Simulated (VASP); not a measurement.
A run of VASP 6.6.1:

The input INCAR:

```
  PREC = Accurate
  ENCUT = 520
  EDIFF = 1E-7
  ISMEAR = 0
  SIGMA = 0.02
  LREAL = False
  LASPH = True
  NELM = 100
  ALGO = Normal
  ISIF = 2
  LWAVE = False
  LCHARG = True
  GGA = PS
  LELF = True
  LVHAR = True
  NBANDS = 64
```

Contents of KPOINTS:

```
Automatic mesh
0
Gamma
  6 6 6
```

The input POSCAR:

```
Sn3GeO8
1.0
   -0.0055282817      4.6908283921     -3.1314976763
    0.0055282817     -4.6908283921     -3.1314976763
   -4.6908283921      0.0055282817      3.1314976763
Ge Sn O
1 3 8
Direct
    0.5000000000      0.5000000000      0.0000000000
    0.0000000000      0.0000000000      0.0000000000
    0.2495189493      0.7495189493      0.5000000000
    0.7504810507      0.2504810507      0.5000000000
    0.5000000000      0.2024680554      0.7024680554
    0.0000000000      0.6968409295      0.6968409295
    0.5455958074      0.7327839376      0.8128118698
    0.0800279322      0.2672160624      0.8128118698
    0.5000000000      0.7975319446      0.2975319446
    0.0000000000      0.3031590705      0.3031590705
    0.9199720678      0.7327839376      0.1871881302
    0.4544041926      0.2672160624      0.1871881302
```

Potentials or basis: VASP PAW PBE potentials, release 64 (Ge_d, Sn_d, O).

Launch:

```console
$ cat potpaw_PBE.64/Ge_d/POTCAR potpaw_PBE.64/Sn_d/POTCAR potpaw_PBE.64/O/POTCAR > POTCAR
$ mpirun -np 1 vasp_std > vasp.out
```

Hardware: 1 thread of Intel Xeon 8481C, on a shared host.

Q: Estimate the wall time of this run.

A: It took 8.4 min on 1 thread of Intel Xeon 8481C, with other jobs on the host, peak memory 0.46 GiB. Counts: scf iterations 16, k points 46.
